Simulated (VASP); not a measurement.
# Na2SnCl6 (Fm-3m) in VASP: single point with PBE

Aim: the single point of Na2SnCl6 with PBE.

Everything below comes from runs of VASP 6.6.1. Logs are shortened: lines on timing, memory, paths and dates and some standing lists are left out, and cuts for length are marked.

### Step 1. The cell of the first run

Symmetry: Fm-3m, No. 225, cubic system. The conventional cell has a = 9.677 Å, b = 9.677 Å, c = 9.677 Å, α = 90.00°, β = 90.00°, γ = 90.00°. Within 3.1 Å of Sn (site symmetry m-3m) lie 6 Cl at 2.37 Å. Na (site symmetry -43m) has 12 Cl at 3.42 Å and 4 Sn at 4.19 Å within 4.5 Å. Cl (site symmetry 4mm) has 1 Sn at 2.37 Å within 3.1 Å.

### Step 2. Single point, PBE

File INCAR:

```
PREC     = Accurate       # precision mode
ENCUT    = 500            # plane-wave cutoff, eV
EDIFF    = 1E-6           # SCF threshold, eV
ISMEAR   = -1             # smearing method
SIGMA    = 0.1            # smearing width, eV
LREAL    = False          # projectors in reciprocal space
LASPH    = True           # aspherical terms in the spheres
NELM     = 120            # most SCF steps
ALGO     = Normal         # electronic algorithm
ISIF     = 2              # what is computed and relaxed
LWAVE    = False          # write WAVECAR
LCHARG   = True           # write CHGCAR
GGA      = PE             # functional
LELF     = True           # ELF
LVHAR    = True         
NBANDS   = 45             # bands
GGA_COMPAT= False
```

File KPOINTS:

```
regular mesh
0
Gamma
  5 5 5
```

File POSCAR:

```
Na2SnCl6
1.0
    0.0000000000      4.8386960000      4.8386960000
    4.8386960000      0.0000000000      4.8386960000
    4.8386960000      4.8386960000      0.0000000000
Sn Na Cl
1 2 6
Direct
    0.0000000000      0.0000000000      0.0000000000
    0.2500000000      0.2500000000      0.2500000000
    0.7500000000      0.7500000000      0.7500000000
    0.7550000000      0.2450000000      0.2450000000
    0.2450000000      0.7550000000      0.2450000000
    0.2450000000      0.7550000000      0.7550000000
    0.7550000000      0.2450000000      0.7550000000
    0.2450000000      0.2450000000      0.7550000000
    0.7550000000      0.7550000000      0.2450000000
```

Potentials or basis: VASP PAW PBE potentials, release 64 (Sn_d, Na_pv, Cl).

On the command line:

```
$ cat potpaw_PBE.64/Sn_d/POTCAR potpaw_PBE.64/Na_pv/POTCAR potpaw_PBE.64/Cl/POTCAR > POTCAR
$ mpirun -np 1 vasp_std > vasp.out
```

OUTCAR:

```text
PREC = Accurate
   ENCUT = 500
   EDIFF = 1E-6
   ISMEAR = -1
   LREAL = False
   LASPH = True
   NELM = 120
   ISIF = 2
   GGA = PE

 ion  position               nearest neighbor table
   1  0.000  0.000  0.000-   4 2.37   5 2.37   6 2.37   7 2.37   8 2.37   9 2.37
   2  0.250  0.250  0.250-
   3  0.750  0.750  0.750-
   4  0.755  0.245  0.245-   1 2.37
   5  0.245  0.755  0.245-   1 2.37
   6  0.245  0.755  0.755-   1 2.37
   7  0.755  0.245  0.755-   1 2.37
   8  0.245  0.245  0.755-   1 2.37
   9  0.755  0.755  0.245-   1 2.37

  LATTYP: Found a face centered cubic cell.
 ALAT       =     9.6773920000

  Lattice vectors:

 A1 = (   0.0000000000,   4.8386960000,   4.8386960000)
 A2 = (   4.8386960000,   0.0000000000,   4.8386960000)
 A3 = (   4.8386960000,   4.8386960000,   0.0000000000)

Analysis of symmetry for initial positions (statically):
=====================================================================
 Subroutine PRICEL returns:
 Original cell was already a primitive cell.

 Routine SETGRP: Setting up the symmetry group for a
 face centered cubic supercell.

 Subroutine GETGRP returns: Found 48 space group operations
 (whereof 48 operations were pure point group operations)
 out of a pool of 48 trial point group operations.

The static configuration has the point symmetry O_h .

Analysis of symmetry for dynamics (positions and initial velocities):
=====================================================================
 Subroutine PRICEL returns:
 Original cell was already a primitive cell.

 Routine SETGRP: Setting up the symmetry group for a
 face centered cubic supercell.

 Subroutine GETGRP returns: Found 48 space group operations
 (whereof 48 operations were pure point group operations)
 out of a pool of 48 trial point group operations.

The dynamic configuration has the point symmetry O_h .

 Subroutine INISYM returns: Found 48 space group operations
 (whereof 48 operations are pure point group operations),
 and found     1 'primitive' translations

----------------------------------------------------------------------------------------

                                     Primitive cell

  volume of cell :     226.5766

  direct lattice vectors                    reciprocal lattice vectors
     0.000000000  4.838696000  4.838696000    -0.103333625  0.103333625  0.103333625
     4.838696000  0.000000000  4.838696000     0.103333625 -0.103333625  0.103333625
     4.838696000  4.838696000  0.000000000     0.103333625  0.103333625 -0.103333625

  length of vectors
     6.842949507  6.842949507  6.842949507     0.178979089  0.178979089  0.178979089

  position of ions in fractional coordinates (direct lattice)
     0.000000000  0.000000000  0.000000000
     0.250000000  0.250000000  0.250000000
     0.750000000  0.750000000  0.750000000
     0.755000000  0.245000000  0.245000000
     0.245000000  0.755000000  0.245000000
     0.245000000  0.755000000  0.755000000
     0.755000000  0.245000000  0.755000000
     0.245000000  0.245000000  0.755000000
     0.755000000  0.755000000  0.245000000

  ion indices of the primitive-cell ions
   primitive index   ion index
                 1           1
                 2           2
                 3           3
                 4           4
                 5           5
                 6           6
                 7           7
                 8           8
                 9           9

----------------------------------------------------------------------------------------

 KPOINTS: regular mesh

Automatic generation of k-mesh.
 Grid dimensions read from file:
 generate k-points for:    5    5    5

 Generating k-lattice:

  Cartesian coordinates                     Fractional coordinates (reciprocal lattice)
    -0.020666725  0.020666725  0.020666725     0.200000000  0.000000000  0.000000000
     0.020666725 -0.020666725  0.020666725     0.000000000  0.200000000  0.000000000
     0.020666725  0.020666725 -0.020666725     0.000000000  0.000000000  0.200000000

  Length of vectors
     0.035795818  0.035795818  0.035795818

  Shift w.r.t. Gamma in fractional coordinates (k-lattice)
     0.000000000  0.000000000  0.000000000

 Subroutine IBZKPT returns following result:
 ===========================================

 Found     10 irreducible k-points:

 Following reciprocal coordinates:
            Coordinates               Weight
  0.000000  0.000000  0.000000      1.000000
  0.200000  0.000000  0.000000      8.000000
  0.400000  0.000000  0.000000      8.000000
  0.200000  0.200000  0.000000      6.000000
  0.400000  0.200000  0.000000     24.000000
 -0.400000  0.200000  0.000000     24.000000
 -0.200000  0.200000  0.000000     12.000000
  0.400000  0.400000  0.000000      6.000000
 -0.400000  0.400000  0.000000     12.000000
 -0.400000  0.400000  0.200000     24.000000
   k-points           NKPTS =     10   k-points in BZ     NKDIM =     10   number of bands    NBANDS=     45
   number of dos      NEDOS =    301   number of ions     NIONS =      9
   total plane-waves  NPLWV = 125000
   dimension x,y,z NGX =    50 NGY =   50 NGZ =   50
   dimension x,y,z NGXF=   100 NGYF=  100 NGZF=  100
   ions per type =               1   2   6
   NGX,Y,Z   is equivalent  to a cutoff of  12.15, 12.15, 12.15 a.u.
   NGXF,Y,Z  is equivalent  to a cutoff of  24.29, 24.29, 24.29 a.u.
 SYSTEM =  unknown system
   PREC   = accura    normal or accurate (medium, high low for compatibility)
   ISTART =      0    job   : 0-new  1-cont  2-samecut
   ICHARG =      2    charge: 1-file 2-atom 10-const
   ISPIN  =      1    spin polarized calculation?
   LNONCOLLINEAR =      F non collinear calculations
   LSORBIT =      F    spin-orbit coupling
   LASPH  =      T    aspherical Exc in radial PAW
   ENCUT  =  500.0 eV  36.75 Ry    6.06 a.u.  12.48 12.48 12.48*2*pi/ulx,y,z
   NELM   =    120;   NELMIN=  2; NELMDL= -5     # of ELM steps
   EDIFF  = 0.1E-05   stopping-criterion for ELM
   LREAL  =      F    real-space projection
[... 7 lines left out ...]
   TEBEG  =    0.0;   TEEND  =   0.0 temperature during run
   PSTRESS=    0.0 pullay stress
   NELECT =      70.0000    total number of electrons
   NUPDOWN=      -1.0000    fix difference up-down
   EMIN   =  10.00;   EMAX   =-10.00  energy-range for DOS
   EFERMI =   0.00;   METHOD = LEGACY
   ISMEAR =    -1;   SIGMA  =   0.10  broadening in eV -4-tet -1-fermi 0-gaus
   EFERMI_NEDOS =   21; number of points for ismear=-14 and -15
   IALGO  =     38    algorithm
   IMIX   =      4    mixing-type and parameters
     AMIX     =   0.40;   BMIX     =  1.00
     AMIX_MAG =   1.60;   BMIX_MAG =  1.00
  volume/ion in A,a.u.               =      25.18       169.89
  Fermi-wavevector in a.u.,A,eV,Ry     =   1.106715  2.091388 16.664665  1.224818
  Thomas-Fermi vector in A             =   2.243220
   LORBIT       =      0    0 simple, 1 ext, 2 COOP (PROOUT), +10 PAW based schemes
   GGA     = PE    functional components
   LHFCALC =     F    Hartree Fock is set to
   AEXX    =    0.0000 exact exchange contribution
   IVDW    =     0    specifies the selected vdW correction
   LEPSILON=     F    determine dielectric tensor
   LRPA    =     F    only Hartree local field effects (RPA)
 non-spin polarized calculation
  energy-cutoff  :      500.00
  volume of cell :      226.58
 maximum number of plane-waves:      5777
 NGX is ok and might be reduce to    50

 number of electron      69.9999984 magnetization

 Free energy of the ion-electron system (eV)
  ---------------------------------------------------
  ext. energy  EPLUGINS =         0.00000000
  ---------------------------------------------------
  free energy    TOTEN  =       -28.46461472 eV

  energy without entropy =      -28.46461451  energy(sigma->0) =      -28.46461461

 E-fermi :   2.2594     XC(G=0):  -8.2185

 val. band max:        0.6440411023   @ k =   0.0000   0.0000   0.0000
 cond. band min:       3.5226595467   @ k =   0.0000   0.0000   0.0000
 fundamental gap:      2.8786184444
 Fermi energy:         2.2593816125

 k-point     1 :       0.0000    0.0000    0.0000
  band No.  band energies     occupation
      1     -21.8944      2.00000
      2     -21.8944      2.00000
      3     -21.8944      2.00000
      4     -21.8937      2.00000
      5     -21.8937      2.00000
      6     -21.8937      2.00000
[... 37 lines left out ...]
     44       9.4972      0.00000
     45       9.4972      0.00000

 k-point     2 :       0.2000    0.0000    0.0000
  band No.  band energies     occupation
      1     -21.8944      2.00000
      2     -21.8943      2.00000
      3     -21.8943      2.00000
      4     -21.8938      2.00000
      5     -21.8938      2.00000
      6     -21.8938      2.00000
[... 37 lines left out ...]
     44       9.3361      0.00000
     45       9.7333      0.00000

 k-point     3 :       0.4000    0.0000    0.0000
  band No.  band energies     occupation
      1     -21.8943      2.00000
      2     -21.8942      2.00000
      3     -21.8942      2.00000
      4     -21.8941      2.00000
      5     -21.8940      2.00000
      6     -21.8940      2.00000
[... 37 lines left out ...]
     44       9.4145      0.00000
     45       9.4146      0.00000

 k-point     4 :       0.2000    0.2000    0.0000
  band No.  band energies     occupation
      1     -21.8945      2.00000
      2     -21.8945      2.00000
      3     -21.8941      2.00000
      4     -21.8941      2.00000
      5     -21.8937      2.00000
      6     -21.8937      2.00000
[... 229 lines left out ...]
     44       9.2601      0.00000
     45       9.2601      0.00000

 k-point     9 :      -0.4000    0.4000    0.0000
  band No.  band energies     occupation
      1     -21.8948      2.00000
      2     -21.8945      2.00000
      3     -21.8945      2.00000
      4     -21.8937      2.00000
      5     -21.8937      2.00000
      6     -21.8935      2.00000
[... 37 lines left out ...]
     44       9.0405      0.00000
     45       9.1597      0.00000

 k-point    10 :      -0.4000    0.4000    0.2000
  band No.  band energies     occupation
      1     -21.8947      2.00000
      2     -21.8946      2.00000
      3     -21.8942      2.00000
      4     -21.8940      2.00000
      5     -21.8936      2.00000
      6     -21.8936      2.00000
[... 37 lines left out ...]
     44       8.9937      0.00000
     45       9.4789      0.00000

------------------------ aborting loop because EDIFF is reached ----------------------------------------

  FORCE on cell =-STRESS in cart. coord.  units (eV):
  Direction    XX          YY          ZZ          XY          YZ          ZX
  --------------------------------------------------------------------------------------
  -------------------------------------------------------------------------------------
  Total        6.1976656      6.1976656      6.1976656     -0.0000000     -0.0000000      0.0000000
  in kB       43.8251808     43.8251808     43.8251808     -0.0000000     -0.0000000      0.0000000
  external PRESSURE =      43.8251808 kB  Pullay stress =       0.0000000 kB

 VOLUME and BASIS-vectors are now :
 -----------------------------------------------------------------------------
  energy-cutoff  :      500.00
  volume of cell :      226.58
      direct lattice vectors                 reciprocal lattice vectors
     0.000000000  4.838696000  4.838696000    -0.103333625  0.103333625  0.103333625
     4.838696000  0.000000000  4.838696000     0.103333625 -0.103333625  0.103333625
     4.838696000  4.838696000  0.000000000     0.103333625  0.103333625 -0.103333625

 POSITION                                       TOTAL-FORCE (eV/Angst)
 -----------------------------------------------------------------------------------
      0.00000      0.00000      0.00000        -0.000000     -0.000000     -0.000000
      2.41935      2.41935      2.41935        -0.000000      0.000000      0.000000
      7.25804      7.25804      7.25804        -0.000000     -0.000000     -0.000000
      2.37096      4.83870      4.83870         1.013146     -0.000000      0.000000
      4.83870      2.37096      4.83870        -0.000000      1.013146      0.000000
      7.30643      4.83870      4.83870        -1.013146     -0.000000      0.000000
      4.83870      7.30643      4.83870        -0.000000     -1.013146      0.000000
      4.83870      4.83870      2.37096        -0.000000     -0.000000      1.013146
      4.83870      4.83870      7.30643        -0.000000     -0.000000     -1.013146
 -----------------------------------------------------------------------------------
    total drift:                                0.000000      0.000000      0.000000

  FREE ENERGIE OF THE ION-ELECTRON SYSTEM (eV)
  ---------------------------------------------------
  free  energy   TOTEN  =       -28.4646147228 eV

  energy  without entropy=      -28.4646145055  energy(sigma->0) =      -28.46461461
```

Wall time 2.4 min (1 thread of Intel Xeon 8481C, shared host); peak memory 0.38 GiB.

What came out:

- Free energy: -28.4646 eV
- Pressure: 4.4 GPa
- Largest force: 1.013 eV/Å
- Band gap on the k mesh: 2.88 eV

Forces in eV/Å, atoms in the order of the input:
```
Sn   0.000  0.000  0.000
Na   0.000  0.000  0.000
Na   0.000  0.000  0.000
Cl   1.013  0.000  0.000
Cl   0.000  1.013  0.000
Cl  -1.013  0.000  0.000
Cl   0.000 -1.013  0.000
Cl   0.000  0.000  1.013
Cl   0.000  0.000 -1.013
```

Caveat: the cell stands under pressure; spin-orbit coupling is left out, which moves the levels of the heavy elements; an odd mesh through Γ misses points on the zone boundary, where band edges can lie; forces of over 1 eV/Å act on the atoms, so gaps and moduli don't describe the material at rest.
